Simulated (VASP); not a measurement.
**LaH: single point with PBE**

Crystal: LaH.

```
CELL_PARAMETERS angstrom
1.91620 1.10632 6.50235
-1.91620 1.10632 6.50235
0.00000 -2.21263 6.50235
ATOMIC_POSITIONS crystal
La 0.91358 0.91358 0.91358
La 0.08642 0.08642 0.08642
H 0.63029 0.63029 0.63029
H 0.36971 0.36971 0.36971
```

The cell was generated, and may not be a known phase.

| Item | Value |
| --- | --- |
| Program | VASP 6.6.1 |
| Task | single point |
| Functional | PBE |
| Potentials or basis | VASP PAW PBE potentials, release 64 (La, H) |
| Cutoff | 520 eV |
| k mesh | 7 × 7 × 7 |
| Occupations | gaussian, width 0.2 eV |
| Spin | no spin polarisation |

* Pressure: 0.2 GPa
* Largest force: 0.047 eV/Å
* Band gap on the k mesh: zero (bands 12 and 13 overlap by 0.41 eV)

Forces in eV/Å, atoms in the order of the input:
```
La   0.000  0.000 -0.046
La   0.000  0.000  0.046
H    0.000  0.000  0.047
H    0.000  0.000 -0.047
```

Stress tensor (GPa, compression positive):
```
 0.41  0.00  0.00
 0.00  0.41  0.00
 0.00  0.00 -0.20
```

Levels at points of the mesh, in eV from the Fermi level:
```
           k point  band 10  band 11  band 12  band 13  band 14  band 15
(0.00, 0.00, 0.00)    -3.31    -0.59     0.29     0.43     1.15     1.15
```

Run time: 12 min on 1 thread of Oxide Virtual Turin-like Processor, with other jobs on the host, peak memory 0.41 GiB.

Caveat: spin-orbit coupling is left out, which moves the levels of the heavy elements.
